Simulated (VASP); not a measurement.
# Sr5AlO2 (P4/mmm) in VASP: relaxation of cell and atoms with PBE

Aim: the relaxation of cell and atoms of Sr5AlO2 with PBE.

All numbers are computed with VASP 6.6.1; they aren't measurements. Logs are shortened: lines on timing, memory, paths and dates and some standing lists are left out, and cuts for length are marked.

## (1) The cell of the first run

Symmetry: P4/mmm, No. 123, tetragonal system. The conventional cell has a = 3.470 Å, b = 3.470 Å, c = 14.700 Å, α = 90.00°, β = 90.00°, γ = 90.00°. Sr (site symmetry 4mm) has 1 O at 2.45 Å within 3.2 Å. Sr (site symmetry 4/mmm) has 2 O at 2.45 Å within 3.2 Å. Sr (site symmetry 4mm) has 4 O at 2.45 Å within 3.2 Å. Al (site symmetry 4/mmm) has 8 Sr at 3.47 Å and 4 Al at 3.47 Å within 4.6 Å. Within 3.2 Å of O (site symmetry 4mm) lie 6 Sr at 2.45 Å.

## (2) Relaxation of cell and atoms, PBE

Input file INCAR:

```
SYSTEM = Sr5AlO2
PREC = Accurate ; ENCUT = 1340
EDIFF = 1E-7 ; ISMEAR = 0
SIGMA = 0.2 ; LREAL = .FALSE.
LASPH = .TRUE. ; NELM = 120
ALGO = Normal ; ISIF = 3
LWAVE = .FALSE. ; LCHARG = .FALSE.
GGA = PE ; IBRION = 2
NSW = 36 ; EDIFFG = -0.08
GGA_COMPAT = .FALSE. ; NELMIN = 4
```

Input file KPOINTS:

```
Automatic mesh
0
G
  5 5 1
  0 0 0
```

Input file POSCAR:

```
Sr5AlO2
1.0
    3.4700000000      0.0000000000      0.0000000000
    0.0000000000      3.4700000000      0.0000000000
    0.0000000000      0.0000000000     14.7000000000
Sr Al O
5 1 2
Direct
    0.5000000000      0.5000000000      0.1667000000
    0.5000000000      0.5000000000      0.8333000000
    0.5000000000      0.5000000000      0.5000000000
    0.0000000000      0.0000000000      0.6667000000
    0.0000000000      0.0000000000      0.3333000000
    0.0000000000      0.0000000000      0.0000000000
    0.5000000000      0.5000000000      0.3333000000
    0.5000000000      0.5000000000      0.6667000000
```

Potentials or basis: VASP PAW PBE potentials, release 64 (Sr_sv, Al, O_h).

Run with:

```
$ cat potpaw_PBE.64/Sr_sv/POTCAR potpaw_PBE.64/Al/POTCAR potpaw_PBE.64/O_h/POTCAR > POTCAR
$ mpirun -np 1 vasp_std > vasp.out
```

OUTCAR:

```text
SYSTEM = Sr5AlO2
   PREC = Accurate
   ENCUT = 1340
   EDIFF = 1E-7
   ISMEAR = 0
   LREAL = .FALSE.
   LASPH = .TRUE.
   NELM = 120
   ISIF = 3
   GGA = PE
   IBRION = 2
   NSW = 36
   EDIFFG = -0.08
   NELMIN = 4

 ion  position               nearest neighbor table
   1  0.500  0.500  0.167-   7 2.45   5 3.47   5 3.47   5 3.47   5 3.47   6 3.47   6 3.47   6 3.47
                             6 3.47   3 4.90   2 4.90
   2  0.500  0.500  0.833-   8 2.45   4 3.47   4 3.47   4 3.47   4 3.47   6 3.47   6 3.47   6 3.47
                             6 3.47   3 4.90   1 4.90
   3  0.500  0.500  0.500-   7 2.45   8 2.45   4 3.47   5 3.47   4 3.47   5 3.47   4 3.47   5 3.47
                             4 3.47   5 3.47   1 4.90   2 4.90
   4  0.000  0.000  0.667-   8 2.45   8 2.45   8 2.45   8 2.45   2 3.47   2 3.47   2 3.47   2 3.47
                             3 3.47   3 3.47   3 3.47   3 3.47   5 4.90
   5  0.000  0.000  0.333-   7 2.45   7 2.45   7 2.45   7 2.45   1 3.47   1 3.47   1 3.47   1 3.47
                             3 3.47   3 3.47   3 3.47   3 3.47   4 4.90
   6  0.000  0.000  0.000-   1 3.47   2 3.47   1 3.47   2 3.47   1 3.47   2 3.47   1 3.47   2 3.47

   7  0.500  0.500  0.333-   1 2.45   3 2.45   5 2.45   5 2.45   5 2.45   5 2.45
   8  0.500  0.500  0.667-   2 2.45   3 2.45   4 2.45   4 2.45   4 2.45   4 2.45

  LATTYP: Found a simple tetragonal cell.
 ALAT       =     3.4700000000
 C/A-ratio  =     4.2363112392

  Lattice vectors:

 A1 = (   3.4700000000,   0.0000000000,   0.0000000000)
 A2 = (   0.0000000000,   3.4700000000,   0.0000000000)
 A3 = (   0.0000000000,   0.0000000000,  14.7000000000)

Analysis of symmetry for initial positions (statically):
=====================================================================
 Subroutine PRICEL returns:
 Original cell was already a primitive cell.

 Routine SETGRP: Setting up the symmetry group for a
 simple tetragonal supercell.

 Subroutine GETGRP returns: Found 16 space group operations
 (whereof 16 operations were pure point group operations)
 out of a pool of 16 trial point group operations.

The static configuration has the point symmetry D_4h.

Analysis of symmetry for dynamics (positions and initial velocities):
=====================================================================
 Subroutine PRICEL returns:
 Original cell was already a primitive cell.

 Routine SETGRP: Setting up the symmetry group for a
 simple tetragonal supercell.

 Subroutine GETGRP returns: Found 16 space group operations
 (whereof 16 operations were pure point group operations)
 out of a pool of 16 trial point group operations.

The dynamic configuration has the point symmetry D_4h.

 Subroutine INISYM returns: Found 16 space group operations
 (whereof 16 operations are pure point group operations),
 and found     1 'primitive' translations

----------------------------------------------------------------------------------------

                                     Primitive cell

  volume of cell :     177.0012

  direct lattice vectors                    reciprocal lattice vectors
     3.470000000  0.000000000  0.000000000     0.288184438  0.000000000  0.000000000
     0.000000000  3.470000000  0.000000000     0.000000000  0.288184438  0.000000000
     0.000000000  0.000000000 14.700000000     0.000000000  0.000000000  0.068027211

  length of vectors
     3.470000000  3.470000000 14.700000000     0.288184438  0.288184438  0.068027211

  position of ions in fractional coordinates (direct lattice)
     0.500000000  0.500000000  0.166700000
     0.500000000  0.500000000  0.833300000
     0.500000000  0.500000000  0.500000000
     0.000000000  0.000000000  0.666700000
     0.000000000  0.000000000  0.333300000
     0.000000000  0.000000000  0.000000000
     0.500000000  0.500000000  0.333300000
     0.500000000  0.500000000  0.666700000

  ion indices of the primitive-cell ions
   primitive index   ion index
                 1           1
                 2           2
                 3           3
                 4           4
                 5           5
                 6           6
                 7           7
                 8           8

----------------------------------------------------------------------------------------

 KPOINTS: Automatic mesh

Automatic generation of k-mesh.
 Grid dimensions read from file:
 generate k-points for:    5    5    1

 Generating k-lattice:

  Cartesian coordinates                     Fractional coordinates (reciprocal lattice)
     0.057636888  0.000000000  0.000000000     0.200000000  0.000000000  0.000000000
     0.000000000  0.057636888  0.000000000     0.000000000  0.200000000  0.000000000
     0.000000000  0.000000000  0.068027211     0.000000000  0.000000000  1.000000000

  Length of vectors
     0.057636888  0.057636888  0.068027211

  Shift w.r.t. Gamma in fractional coordinates (k-lattice)
     0.000000000  0.000000000  0.000000000

 Subroutine IBZKPT returns following result:
 ===========================================

 Found      6 irreducible k-points:

 Following reciprocal coordinates:
            Coordinates               Weight
  0.000000  0.000000  0.000000      1.000000
  0.200000  0.000000  0.000000      4.000000
  0.400000  0.000000  0.000000      4.000000
  0.200000  0.200000  0.000000      4.000000
  0.400000  0.200000  0.000000      8.000000
  0.400000  0.400000  0.000000      4.000000
   k-points           NKPTS =      6   k-points in BZ     NKDIM =      6   number of bands    NBANDS=     39
   number of dos      NEDOS =    301   number of ions     NIONS =      8
   total plane-waves  NPLWV = 317520
   dimension x,y,z NGX =    42 NGY =   42 NGZ =  180
   dimension x,y,z NGXF=    84 NGYF=   84 NGZF=  360
   ions per type =               5   1   2
   NGX,Y,Z   is equivalent  to a cutoff of  20.12, 20.12, 20.36 a.u.
   NGXF,Y,Z  is equivalent  to a cutoff of  40.24, 40.24, 40.71 a.u.
 SYSTEM =  Sr5AlO2
   PREC   = accura    normal or accurate (medium, high low for compatibility)
   ISTART =      0    job   : 0-new  1-cont  2-samecut
   ICHARG =      2    charge: 1-file 2-atom 10-const
   ISPIN  =      1    spin polarized calculation?
   LNONCOLLINEAR =      F non collinear calculations
   LSORBIT =      F    spin-orbit coupling
   LASPH  =      T    aspherical Exc in radial PAW
   ENCUT  = 1340.0 eV  98.49 Ry    9.92 a.u.  10.36 10.36 43.88*2*pi/ulx,y,z
   NELM   =    120;   NELMIN=  4; NELMDL= -5     # of ELM steps
   EDIFF  = 0.1E-06   stopping-criterion for ELM
   LREAL  =      F    real-space projection
   EDIFFG = -.8E-01   stopping-criterion for IOM
   NSW    =     36    number of steps for IOM
   IBRION =      2    ionic relax: 0-MD 1-quasi-New 2-CG
   NFREE  =      1    steps in history (QN), initial steepest desc. (CG)
   ISIF   =      3    stress and relaxation
   ISYM   =      2    0-nonsym 1-usesym 2-fastsym
   POTIM  = 0.5000    time-step for ionic-motion
   TEBEG  =    0.0;   TEEND  =   0.0 temperature during run
   PSTRESS=    0.0 pullay stress
   NELECT =      65.0000    total number of electrons
   NUPDOWN=      -1.0000    fix difference up-down
   EMIN   =  10.00;   EMAX   =-10.00  energy-range for DOS
   EFERMI =   0.00;   METHOD = LEGACY
   ISMEAR =     0;   SIGMA  =   0.20  broadening in eV -4-tet -1-fermi 0-gaus
   EFERMI_NEDOS =   21; number of points for ismear=-14 and -15
   IALGO  =     38    algorithm
   IMIX   =      4    mixing-type and parameters
     AMIX     =   0.40;   BMIX     =  1.00
     AMIX_MAG =   1.60;   BMIX_MAG =  1.00
  volume/ion in A,a.u.               =      22.13       149.31
  Fermi-wavevector in a.u.,A,eV,Ry     =   1.172341  2.215403 18.699613  1.374383
  Thomas-Fermi vector in A             =   2.308771
   LORBIT       =      0    0 simple, 1 ext, 2 COOP (PROOUT), +10 PAW based schemes
   GGA     = PE    functional components
   LHFCALC =     F    Hartree Fock is set to
   AEXX    =    0.0000 exact exchange contribution
   IVDW    =     0    specifies the selected vdW correction
   LEPSILON=     F    determine dielectric tensor
   LRPA    =     F    only Hartree local field effects (RPA)
 conjugate gradient relaxation of ions
 non-spin polarized calculation
 Gauss-broadening in eV      SIGMA  =   0.20
  energy-cutoff  :     1340.00
  volume of cell :      177.00
 maximum number of plane-waves:     19763
 NGX is ok and might be reduce to    42

--------------------------------------- Ionic step        1  -------------------------------------------

 number of electron      65.0000002 magnetization

 Free energy of the ion-electron system (eV)
  ---------------------------------------------------
  ext. energy  EPLUGINS =         0.00000000
  ---------------------------------------------------
  free energy    TOTEN  =       -29.50783323 eV

  energy without entropy =      -29.44190511  energy(sigma->0) =      -29.47486917

 E-fermi :   4.7908     XC(G=0):  -9.7191

 val. band max:        4.7865531303   @ k =   0.4000   0.0000   0.0000
 cond. band min:       4.8343383978   @ k =   0.0000   0.0000   0.0000
 fundamental gap:      0.0477852675
 Fermi energy:         4.7908215894

 k-point     1 :       0.0000    0.0000    0.0000
  band No.  band energies     occupation
      1     -30.9989      2.00000
      2     -30.9930      2.00000
      3     -30.8740      2.00000
      4     -30.6948      2.00000
      5     -30.6377      2.00000
      6     -14.8679      2.00000
[... 360 lines left out ...]
  FREE ENERGIE OF THE ION-ELECTRON SYSTEM (eV)
  ---------------------------------------------------
  free  energy   TOTEN  =       -31.2741906184 eV

  energy  without entropy=      -31.2013322611  energy(sigma->0) =      -31.23776144

[... ionic steps 4 to 10 ...]

--------------------------------------- Ionic step       11  -------------------------------------------

 number of electron      65.0000000 magnetization

------------------------ aborting loop because EDIFF is reached ----------------------------------------

  FORCE on cell =-STRESS in cart. coord.  units (eV):
  Direction    XX          YY          ZZ          XY          YZ          ZX
  --------------------------------------------------------------------------------------
  -------------------------------------------------------------------------------------
  Total        0.5293713      0.5293713      0.7103467      0.0000000      0.0000000     -0.0000000
  in kB        3.9388985      3.9388985      5.2854838      0.0000000      0.0000000     -0.0000000
  external PRESSURE =       4.3877602 kB  Pullay stress =       0.0000000 kB
[... 69 lines left out ...]
  energy  without entropy=      -31.5953124547  energy(sigma->0) =      -31.64623580

--------------------------------------- Ionic step       13  -------------------------------------------

 number of electron      65.0000000 magnetization

 Free energy of the ion-electron system (eV)
  ---------------------------------------------------
  ext. energy  EPLUGINS =         0.00000000
  ---------------------------------------------------
  free energy    TOTEN  =       -31.70134821 eV

  energy without entropy =      -31.60141364  energy(sigma->0) =      -31.65138093

 E-fermi :   3.5977     XC(G=0):  -8.8496

 val. band max:        3.5288496772   @ k =   0.2000   0.2000   0.0000
 cond. band min:       3.6258446702   @ k =   0.2000   0.0000   0.0000
 fundamental gap:      0.0969949930
 Fermi energy:         3.5977429285

 k-point     1 :       0.0000    0.0000    0.0000
  band No.  band energies     occupation
      1     -32.6346      2.00000
      2     -32.6303      2.00000
      3     -32.3494      2.00000
      4     -32.1500      2.00000
      5     -32.1404      2.00000
      6     -15.1146      2.00000
[... 276 lines left out ...]
  FREE ENERGIE OF THE ION-ELECTRON SYSTEM (eV)
  ---------------------------------------------------
  free  energy   TOTEN  =       -31.7013482114 eV

  energy  without entropy=      -31.6014136422  energy(sigma->0) =      -31.65138093

 reached required accuracy - stopping structural energy minimisation
```

Run time: 39 min. Hardware: 1 thread of Intel Xeon Platinum 8559C (Emerald Rapids), shared host; peak memory 0.83 GiB.

What came out:

```yaml
Free_energy: -31.7013 eV
Relaxed_volume: 27.36 Å³/atom
Relaxed_cell: a = 3.888 Å, b = 3.888 Å, c = 14.476 Å, α = 90.00°, β = 90.00°, γ = 90.00°
Space_group_after_relaxing_to_0.1_Å: P4/mmm (No. 123)
Energy_gained_by_relaxing: 274.2 meV/atom
Ionic_steps: 13
Pressure_after_relaxing: -0.2 GPa
Largest_force_after_relaxing: 0.057 eV/Å
Band_gap_on_the_k_mesh: zero (an odd number of electrons rules out a gap without spin polarisation)
```

Forces on the atoms (eV/Å):
```
Sr   0.000  0.000  0.057
Sr   0.000  0.000 -0.057
Sr   0.000  0.000  0.000
Sr   0.000  0.000  0.037
Sr   0.000  0.000 -0.037
Al   0.000  0.000  0.000
O    0.000  0.000  0.013
O    0.000  0.000 -0.013
```

The path:
```
step  energy change (eV)  largest force (eV/Å)  pressure (GPa)  volume (Å³)
   1              0.0000                1.7380           12.77       177.00
   2             -1.7664                0.6598           -0.51       226.09
   3             -1.7664                0.6624           -0.47       225.90
   4             -1.8533                0.5898           -0.32       224.45
   5             -1.9949                0.4140            0.38       219.73
   6             -1.9972                0.4562            0.67       218.57
   7             -2.0612                0.3107           -0.17       222.39
   8             -2.0668                0.4570           -1.28       228.20
   9             -2.0770                0.3966           -0.84       225.66
  10             -2.1370                0.3801           -0.26       220.57
  11             -2.1598                0.3623            0.44       215.33
  12             -2.1893                0.1584            0.02       217.54
  13             -2.1935                0.0571           -0.23       218.84
```

Final structure:
```
Sr Al O
1.0
     3.88816    0.00000    0.00000
     0.00000    3.88816    0.00000
     0.00000    0.00000   14.47577
Sr Al O
5 1 2
Direct
  0.50000 0.50000 0.13314
  0.50000 0.50000 0.86686
  0.50000 0.50000 0.50000
  0.00000 0.00000 0.67964
  0.00000 0.00000 0.32036
  0.00000 0.00000 0.00000
  0.50000 0.50000 0.31981
  0.50000 0.50000 0.68019
```

Caveat: the k points lie up to 0.43 Å⁻¹ apart in the final cell, too coarse for converged energies and pressures of a metal; the volume moved by over 15 % at a fixed basis, so the end points are rough; the relaxation stopped at a loose force limit of 0.08 eV/Å, so its end isn't a converged minimum.

The gap in the log of VASP goes by the Fermi energy; the results here count the filled bands.